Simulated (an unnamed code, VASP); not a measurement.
# P: VASP beside the unnamed code

File INCAR:

```
  PREC = Accurate
  ENCUT = 600
  EDIFF = 1E-7
  ISMEAR = 0
  SIGMA = 0.1
  LREAL = F
  LASPH = T
  NELM = 60
  ALGO = Normal
  ISIF = 3
  LWAVE = F
  LCHARG = F
  GGA = PE
  IBRION = 2
  NSW = 90
  EDIFFG = -0.04
```

KPOINTS

```
regular mesh
0
Gamma
  8 8 4
```

Contents of POSCAR:

```
P
1.0
    2.0712481500      0.0000000000      0.0000000000
    0.0000000000      2.0712481500      0.0000000000
    0.0000000000      0.0000000000      4.4043234700
P
1
Direct
    0.0000000000      0.0000000000      0.0000000000
```

Input for the unnamed code:

```yaml
crystal:
  lattice:
    - [2.07124815, 0.0, 0.0]
    - [0.0, 2.07124815, 0.0]
    - [0.0, 0.0, 4.40432347]
  atoms:
    - { symbol: P, position: [0.0, 0.0, 0.0] }
basis:
  ecutwfc: 420
kpoints:
  mp_grid: { grid: [8, 8, 4] }
hamiltonian:
  xc: pbe
scf:
  occupations: { method: gaussian, width: 0.1 }
  lower_state_search: "off"
output:
  forces: true
  stress: true
  eigenvalues: true
relax:
  adjacent_minimum: "off"
  f_tol: 0.04
  max_steps: 70
  cell: { stress_tol: 0.4 }
```

Alike in both runs: task relaxation of cell and atoms; functional PBE; k mesh 8 × 8 × 4; occupations gaussian, width 0.1 eV; no spin polarisation.

```csv
,VASP,unnamed code
version,VASP 6.6.1,unnamed code
potentials or method,"VASP PAW PBE potentials, release 64 (P), cutoff 600 eV","scalar-relativistic, plane waves, PAW"
valence electrons in the cell,5,5
```

The unnamed code gave:

```
gap on the k mesh at the Fermi level, each at its own relaxed structure (eV) : none
relaxed volume (Å³/atom)                                                     : 14.68
relaxed cell length with the largest relative difference (Å)                 : 2.579
```

Problem. Estimate VASP's values.

Solution. gap on the k mesh at the Fermi level, each at its own relaxed structure (eV): none; relaxed volume (Å³/atom): 14.63; relaxed cell length with the largest relative difference (Å): 2.576.

A gap of «none» marks a metal or a gap that the smearing closes.

The k mesh is coarse, so the values compare programs but aren't converged. Noted on VASP's run: the volume moved by over 15 %.

How long it took:

- unnamed code: 27 s of wall time on 1 thread of an Intel Xeon at 2.5 GHz (Skylake/Cascade Lake), started by `dft run input.yaml --threads 1 --pin off --max-ram 2560MiB --backend cpu --events-out ev --progress --plain --runs-dir out`.

Each time is that of a single run on a host shared with other jobs, which can slow it. The unnamed code's time covers its whole relaxation, of 19 steps. The unnamed code was a development build.
